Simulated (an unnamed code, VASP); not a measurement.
Ca3GeBiH4 in VASP and in the unnamed code

File INCAR:

```
PREC = Accurate
ENCUT = 600
EDIFF = 1E-7
ISMEAR = 0
SIGMA = 0.1
LREAL = F
LASPH = T
NELM = 60
ALGO = Normal
ISIF = 3
LWAVE = F
LCHARG = F
GGA = PE
IBRION = 2
NSW = 100
EDIFFG = -0.01
```

The input KPOINTS:

```
Automatic mesh
0
Gamma
  6 6 8
```

The input POSCAR:

```
Ca3GeBiH4
1.0
    7.0688570649      0.0000000000      0.0000000000
   -3.5344285324      6.1218097939      0.0000000000
    0.0000000000      0.0000000000      5.2723579145
Ca Ge Bi H
3 1 1 4
Direct
    0.5000000000      0.0000000000      0.5000000000
    0.0000000000      0.5000000000      0.5000000000
    0.5000000000      0.5000000000      0.5000000000
    0.0000000000      0.0000000000      0.0000000000
    0.0000000000      0.0000000000      0.5000000000
    0.3333333333      0.6666666667      0.5000000000
    0.6666666667      0.3333333333      0.5000000000
    0.3333333333      0.6666666667      0.0000000000
    0.6666666667      0.3333333333      0.0000000000
```

Input for the unnamed code:

```yaml
crystal:
  lattice:
    - [7.0688570649, 0.0, 0.0]
    - [-3.5344285324, 6.1218097939, 0.0]
    - [0.0, 0.0, 5.2723579145]
  atoms:
    - { symbol: Ca, position: [0.5, 0.0, 0.5] }
    - { symbol: Ca, position: [0.0, 0.5, 0.5] }
    - { symbol: Ca, position: [0.5, 0.5, 0.5] }
    - { symbol: Ge, position: [0.0, 0.0, 0.0] }
    - { symbol: Bi, position: [0.0, 0.0, 0.5] }
    - { symbol: H, position: [0.3333333333, 0.6666666667, 0.5] }
    - { symbol: H, position: [0.6666666667, 0.3333333333, 0.5] }
    - { symbol: H, position: [0.3333333333, 0.6666666667, 0.0] }
    - { symbol: H, position: [0.6666666667, 0.3333333333, 0.0] }
basis:
  ecutwfc: 420
kpoints:
  mp_grid: { grid: [6, 6, 8] }
hamiltonian:
  xc: pbe
scf:
  occupations: { method: gaussian, width: 0.1 }
output:
  forces: true
  stress: true
  eigenvalues: true
  write_density: true
  write_potential: true
  elf: true
  volumetric_format: npy
relax:
  adjacent_minimum: "off"
  f_tol: 0.01
  max_steps: 80
  cell: { stress_tol: 0.05 }
```

Alike in both runs: task relaxation of cell and atoms; functional PBE; k mesh 6 × 6 × 8; occupations gaussian, width 0.1 eV; no spin polarisation.

|  | VASP | unnamed code |
| --- | --- | --- |
| version | VASP 6.6.1 | unnamed code |
| potentials or method | VASP PAW PBE potentials, release 64 (Ca_sv, Ge_d, Bi_d, H) | scalar-relativistic, plane waves, PAW |
| plane-wave cutoff (eV) | 600 | 420 |
| valence electrons in the cell | 63 | 63 |

|  | VASP | unnamed code | unnamed code less VASP |
| --- | --- | --- | --- |
| gap on the k mesh at the Fermi level, each at its own relaxed structure (eV) | none | none | - |
| relaxed volume (Å³/atom) | 25.11 | 25.03 | -0.079 |
| relaxed length of the cell vector where the two differ most in proportion (Å) | 7.094 | 7.083 | -0.0111 |

A gap of «none» marks a metal or a gap that the smearing closes.

Neither program's run includes spin-orbit coupling.

Time and hardware:

- unnamed code: 110 s of wall time on 1 thread of an Arm Neoverse V1, started by `dft run input.yaml --threads 1 --pin off --max-ram 2560MiB --backend cpu --events-out ev --progress --plain --runs-dir out`.

Each run was timed once on a host shared with other jobs, which can slow it. The unnamed code's time covers its whole relaxation, of 5 steps. The unnamed code was a development build. These times show the scale of the cost.
